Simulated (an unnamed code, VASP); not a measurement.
# One calculation of Mg, two programs

Contents of INCAR:

```
SYSTEM = Mg
PREC     = Accurate       ! precision mode
ENCUT    = 520            ! plane-wave cutoff, eV
EDIFF    = 1E-7           ! SCF threshold, eV
ISMEAR   = -1             ! smearing method
SIGMA    = 0.1            ! smearing width, eV
LREAL    = .False.        ! projectors in reciprocal space
LASPH    = .True.         ! aspherical terms in the spheres
NELM     = 100            ! most SCF steps
ALGO     = Normal         ! electronic algorithm
ISIF     = 2              ! what is computed and relaxed
LWAVE    = .False.        ! write WAVECAR
LCHARG   = .False.        ! write CHGCAR
GGA      = CA             ! functional
NBANDS   = 7              ! bands
```

The input KPOINTS:

```
Automatic mesh
0
Gamma
  14 14 14
  0 0 0
```

File POSCAR:

```
Mg
1.0
   -1.7059434341      1.7059434341      1.7059434341
    1.7059434341     -1.7059434341      1.7059434341
    1.7059434341      1.7059434341     -1.7059434341
Mg
1
Direct
    0.0000000000      0.0000000000      0.0000000000
```

Input for the unnamed code:

```yaml
crystal:
  lattice:
    - [-1.7059434341, 1.7059434341, 1.7059434341]
    - [1.7059434341, -1.7059434341, 1.7059434341]
    - [1.7059434341, 1.7059434341, -1.7059434341]
  atoms:
    - { symbol: Mg, position: [0.0, 0.0, 0.0] }
hamiltonian:
  xc: lda
  pseudopotentials:
    kind: paw
    paw:
      Mg: "pseudopotentials/Mg.paw"
basis:
  ecutwfc: 420
  fft_grid_basis: typed
kpoints:
  mp_grid: { grid: [14, 14, 14], shift: [0, 0, 0] }
magnetization:
  spin_polarized: false
scf:
  occupations: { method: fermi_dirac, width: 0.1 }
  lower_state_search: "off"
output:
  stress: true
  write_density: true
  write_potential: true
  elf: true
  volumetric_format: npy
```

Alike in both runs: task single point; functional LDA; k mesh 14 × 14 × 14; occupations fermi-dirac, width 0.1 eV; no spin polarisation.

|  | VASP | unnamed code |
| --- | --- | --- |
| version | VASP 6.6.1 | unnamed code |
| potentials or method | VASP PAW LDA potentials, release 64 (Mg), cutoff 520 eV | plane waves (420 eV) with PAW, scalar-relativistic |
| valence electrons in the cell | 2 | 10 |

|  | VASP | unnamed code | unnamed code less VASP |
| --- | --- | --- | --- |
| pressure (GPa) | 3.5 | 3.9 | +0.34 |

LDA's correlation is that of Perdew and Zunger in VASP and of Perdew and Wang (1992) in the unnamed code. VASP's potentials hold 2 valence electrons a cell and the unnamed code's 10, so a difference there can come from the potentials and not from the codes.

Time and hardware:

|  | unnamed code | VASP |
| --- | --- | --- |
| wall time | 0.79 s | not given |
| run on | 2 threads | 1 core |
| processor | Arm Neoverse V2 | Intel Xeon 6975P-C |
| launch command | not recorded | `mpirun -np 1 vasp_std > vasp.out` |

Each time is that of a single run on a host shared with other jobs, which can slow it. A time includes anything else that the run computed. The unnamed code was a development build. These times show the scale of the cost.
